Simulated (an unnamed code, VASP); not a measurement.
## Rb in VASP and in the unnamed code

```
CELL_PARAMETERS angstrom
0.00000 5.46050 5.46050
5.46050 0.00000 5.46050
5.46050 5.46050 0.00000
ATOMIC_POSITIONS crystal
Rb 0.12500 0.12500 0.12500
Rb 0.87500 0.87500 0.87500
```

Alike in both runs: task single point; functional revPBE; k mesh 6 × 6 × 6; occupations fermi-dirac, width 0.1 eV; no spin polarisation.

|  | VASP | unnamed code |
| --- | --- | --- |
| version | VASP 6.6.1 | unnamed code |
| potentials or method | VASP PAW PBE potentials, release 64 (Rb_sv) | plane waves (420 eV) with PAW, scalar-relativistic |
| plane-wave cutoff (eV) | 520 | 420 |
| valence electrons in the cell | 18 | 18 |

|  | VASP | unnamed code | unnamed code less VASP |
| --- | --- | --- | --- |
| pressure (GPa) | 0.0 | 0.0 | 0.00 |

VASP's potentials were made for PBE, not for revPBE.
